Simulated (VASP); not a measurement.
The system is Cr.

```
Cr
1.0
     0.00000    1.84000    1.84000
     1.84000    0.00000    1.84000
     1.84000    1.84000    0.00000
Cr
1
Cartesian
  0.0000 0.0000 0.0000
```

* Program: VASP 6.6.1
* Task: relaxation of cell and atoms
* Functional: PBEsol
* Potentials or basis: VASP PAW PBE potentials, release 64 (Cr_pv)
* Cutoff: 500 eV
* k mesh: 10 × 10 × 10
* Occupations: gaussian, width 0.1 eV
* Spin: no spin polarisation

At the start: pressure -18.7 GPa; volume 12.46 Å³/atom.

Q: How do energy, volume and symmetry change on relaxing?

A: Over 4 steps the energy falls by 64.2 meV/atom and the volume is 11.44 Å³/atom (-8.2 %); space group Fm-3m (No. 225, to 0.05 Å).

The path:
| step | energy change (eV) | largest force (eV/Å) | pressure (GPa) | volume (Å³) |
| --- | --- | --- | --- | --- |
| 1 | 0.0000 | 0.0000 | -18.66 | 12.46 |
| 2 | 0.1107 | 0.0000 | 44.18 | 10.02 |
| 3 | -0.0641 | 0.0000 | -0.85 | 11.47 |
| 4 | -0.0642 | 0.0000 | -0.10 | 11.44 |

Final structure:
```
Cr
1.0
     0.00000    1.78832    1.78832
     1.78832    0.00000    1.78832
     1.78832    1.78832    0.00000
Cr
1
Direct
  0.00000 0.00000 0.00000
```

Caveat: the PAW data sets were made with another functional, which shifts forces and pressure a little; the run has no spin polarisation.

The PBEsol cell relaxation behind this took 46 s (wall time) on one MPI rank of Intel Xeon 8259CL. Command: `mpirun -np 1 vasp_std > vasp.out`. The host was shared, so the time is rough.
